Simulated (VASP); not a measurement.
# CoSi (R3) in VASP: notebook, part 2 of 2

VASP 6.6.1. The steps go on from the part before.

## (3) Single point, PBEsol (atoms displaced along a vibrational mode)

The input, INCAR:

```
SYSTEM = CoSi
ALGO = Normal
EDIFF = 1E-7
ENCUT = 520
GGA = PS
ISIF = 2
ISMEAR = 0
LASPH = .True.
LCHARG = .False.
LREAL = .False.
LWAVE = .False.
NBANDS = 36
NELM = 80
PREC = Accurate
SIGMA = 0.15
```

The input, KPOINTS:

```
k-points
0
Gamma
  10 10 10
  0 0 0
```

The input, POSCAR:

```
CoSi
1.0
    4.3858255181      0.0000000000      0.0000000000
    0.0000000000      4.3858255181      0.0000000000
    0.0000000000      0.0000000000      4.3858255181
Co Si
4 4
Direct
    0.1258986696      0.1258986696      0.1258986696
    0.3470638472      0.8606081625      0.6643520457
    0.6643520457      0.3470638472      0.8606081625
    0.8606081625      0.6643520457      0.3470638472
    0.8368002657      0.8368002657      0.8368002657
    0.6528136077      0.1627081555      0.3520368976
    0.3520368976      0.6528136077      0.1627081555
    0.1627081555      0.3520368976      0.6528136077
```

Potentials or basis: VASP PAW PBE potentials, release 64 (Co, Si).

Started as:

```
cat potpaw_PBE.64/Co/POTCAR potpaw_PBE.64/Si/POTCAR > POTCAR
mpirun -np 1 vasp_std > vasp.out
```

OUTCAR:

```text
SYSTEM = CoSi
   EDIFF = 1E-7
   ENCUT = 520
   GGA = PS
   ISIF = 2
   ISMEAR = 0
   LASPH = .True.
   LREAL = .False.
   NELM = 80
   PREC = Accurate

 ion  position               nearest neighbor table
   1  0.126  0.126  0.126-   5 2.20   6 2.31   7 2.31   8 2.31   7 2.52   8 2.52   6 2.52   3 2.53
                             4 2.53   2 2.53   2 2.81   4 2.81   3 2.81
   2  0.347  0.861  0.664-   5 2.28   8 2.30   6 2.33   5 2.36   7 2.37   8 2.37   7 2.38   1 2.53
                             4 2.69   3 2.69   4 2.78   3 2.78   1 2.81
   3  0.664  0.347  0.861-   5 2.28   6 2.30   7 2.33   5 2.36   8 2.37   6 2.37   8 2.38   1 2.53
                             4 2.69   2 2.69   4 2.78   2 2.78   1 2.81
   4  0.861  0.664  0.347-   5 2.28   7 2.30   8 2.33   5 2.36   6 2.37   7 2.37   6 2.38   1 2.53
                             3 2.69   2 2.69   2 2.78   3 2.78   1 2.81
   5  0.837  0.837  0.837-   1 2.20   4 2.28   3 2.28   2 2.28   3 2.36   4 2.36   2 2.36   6 2.69
                             7 2.69   8 2.69   7 2.79   6 2.79   8 2.79
   6  0.653  0.163  0.352-   3 2.30   1 2.31   2 2.33   4 2.37   3 2.37   4 2.38   1 2.52   8 2.66
                             7 2.66   5 2.69   7 2.73   8 2.73   5 2.79
   7  0.352  0.653  0.163-   4 2.30   1 2.31   3 2.33   2 2.37   4 2.37   2 2.38   1 2.52   8 2.66
                             6 2.66   5 2.69   8 2.73   6 2.73   5 2.79
   8  0.163  0.352  0.653-   2 2.30   1 2.31   4 2.33   3 2.37   2 2.37   3 2.38   1 2.52   7 2.66
                             6 2.66   5 2.69   7 2.73   6 2.73   5 2.79

  LATTYP: Found a simple cubic cell.
 ALAT       =     4.3858255181

  Lattice vectors:

 A1 = (   4.3858255181,   0.0000000000,   0.0000000000)
 A2 = (   0.0000000000,   4.3858255181,   0.0000000000)
 A3 = (   0.0000000000,   0.0000000000,   4.3858255181)

Analysis of symmetry for initial positions (statically):
=====================================================================
 Subroutine PRICEL returns:
 Original cell was already a primitive cell.

 Routine SETGRP: Setting up the symmetry group for a
 simple cubic supercell.

 Subroutine GETGRP returns: Found  3 space group operations
 (whereof  3 operations were pure point group operations)
 out of a pool of 48 trial point group operations.

The static configuration has the point symmetry C_3 .
[... 155 lines left out ...]
   LRPA    =     F    only Hartree local field effects (RPA)
 non-spin polarized calculation
 Gauss-broadening in eV      SIGMA  =   0.15
  energy-cutoff  :      520.00
  volume of cell :       84.36
 maximum number of plane-waves:      2301
 NGX is ok and might be reduce to    36

 number of electron      52.0000033 magnetization

 Free energy of the ion-electron system (eV)
  ---------------------------------------------------
  ext. energy  EPLUGINS =         0.00000000
  ---------------------------------------------------
  free energy    TOTEN  =       -59.43946186 eV

  energy without entropy =      -59.42266151  energy(sigma->0) =      -59.43106168

 E-fermi :  12.5171     XC(G=0): -13.1251

 val. band max:       12.5163218631   @ k =   0.0000   0.0000   0.0000
 cond. band min:      12.5719653873   @ k =  -0.4000   0.5000   0.4000
 fundamental gap:      0.0556435242
 Fermi energy:        12.5171166798

 k-point     1 :       0.0000    0.0000    0.0000
  band No.  band energies     occupation
      1      -1.4583      2.00000
      2       4.0123      2.00000
      3       4.2257      2.00000
      4       4.2257      2.00000
      5       6.8243      2.00000
      6       6.8243      2.00000
[... 925 lines left out ...]
     35      17.3692      0.00000
     36      17.5258      0.00000

 [... further k-points ...]

------------------------ aborting loop because EDIFF is reached ----------------------------------------

  FORCE on cell =-STRESS in cart. coord.  units (eV):
  Direction    XX          YY          ZZ          XY          YZ          ZX
  --------------------------------------------------------------------------------------
  -------------------------------------------------------------------------------------
  Total        1.0662795      1.0662795      1.0662795     -0.2809220     -0.2809220     -0.2809220
  in kB       20.2501186     20.2501186     20.2501186     -5.3350960     -5.3350960     -5.3350960
  external PRESSURE =      20.2501186 kB  Pullay stress =       0.0000000 kB

 VOLUME and BASIS-vectors are now :
 -----------------------------------------------------------------------------
  energy-cutoff  :      520.00
  volume of cell :       84.36
      direct lattice vectors                 reciprocal lattice vectors
     4.385825518  0.000000000  0.000000000     0.228007246  0.000000000  0.000000000
     0.000000000  4.385825518  0.000000000     0.000000000  0.228007246  0.000000000
     0.000000000  0.000000000  4.385825518     0.000000000  0.000000000  0.228007246

 POSITION                                       TOTAL-FORCE (eV/Angst)
 -----------------------------------------------------------------------------------
      0.55217      0.55217      0.55217         1.349161      1.349161      1.349161
      1.52216      3.77448      2.91373         0.509543     -0.430699     -1.241257
      2.91373      1.52216      3.77448        -1.241257      0.509543     -0.430699
      3.77448      2.91373      1.52216        -0.430699     -1.241257      0.509543
      3.67006      3.67006      3.67006         0.079537      0.079537      0.079537
      2.86313      0.71361      1.54397         0.168827     -0.201404     -0.233708
      1.54397      2.86313      0.71361        -0.233708      0.168827     -0.201404
      0.71361      1.54397      2.86313        -0.201404     -0.233708      0.168827
 -----------------------------------------------------------------------------------
    total drift:                                0.000042      0.000042      0.000039

  FREE ENERGIE OF THE ION-ELECTRON SYSTEM (eV)
  ---------------------------------------------------
  free  energy   TOTEN  =       -59.4394618550 eV

  energy  without entropy=      -59.4226615128  energy(sigma->0) =      -59.43106168
```

stdout:

```text
POSCAR found type information on POSCAR CoSi
 POSCAR found :  2 types and       8 ions
 scaLAPACK will be used
 -----------------------------------------------------------------------------
|                                                                             |
|                                                                             |
|     You enforced a specific xc type in the INCAR file but a different       |
|     I HOPE YOU KNOW WHAT YOU ARE DOING!                                     |
|                                                                             |
 -----------------------------------------------------------------------------

 LDA part: xc-table for (Slater+PW92), standard interpolation
 POSCAR, INCAR and KPOINTS ok, starting setup
 FFT: planning ... GRIDC
 FFT: planning ... GRID_SOFT
 FFT: planning ... GRID
 WAVECAR not read
 entering main loop
```

Wall time 5 min (1 thread of Intel Xeon 6975P-C (Granite Rapids), shared host); peak memory 0.5 GiB.

What came out:

```
Free energy            : -59.4395 eV
Pressure               : 2.0 GPa
Largest force          : 2.337 eV/Å
Band gap on the k mesh : zero (bands 26 and 27 overlap by 0.17 eV)
```

Forces on the atoms (eV/Å):
```
Co   1.349  1.349  1.349
Co   0.510 -0.431 -1.241
Co  -1.241  0.510 -0.431
Co  -0.431 -1.241  0.510
Si   0.080  0.080  0.080
Si   0.169 -0.201 -0.234
Si  -0.234  0.169 -0.201
Si  -0.201 -0.234  0.169
```

Levels at points of the mesh, in eV from the Fermi level:
```
           k point  band 23  band 24  band 25  band 26  band 27  band 28  band 29  band 30
(0.00, 0.00, 0.00)    -0.74    -0.74    -0.19     0.00     0.00     2.45     2.45     2.51
(0.50, 0.00, 0.00)    -0.76    -0.74    -0.56    -0.40     0.74     1.17     1.41     1.63
(0.50, 0.50, 0.00)    -1.15    -0.92    -0.17    -0.04     0.52     0.67     2.00     2.09
(0.50, 0.50, 0.50)    -1.09    -1.09    -0.48    -0.24    -0.17    -0.17     5.44     5.44
```

Caveat: the cell differs from its parent crystal (atoms displaced along a vibrational mode); the PAW data sets were made with another functional, which shifts forces and pressure a little. Spin polarisation is off, so any magnetic state and its effect on volume and gap are missing.

The gap in the log of VASP goes by the Fermi energy; the results here count the filled bands.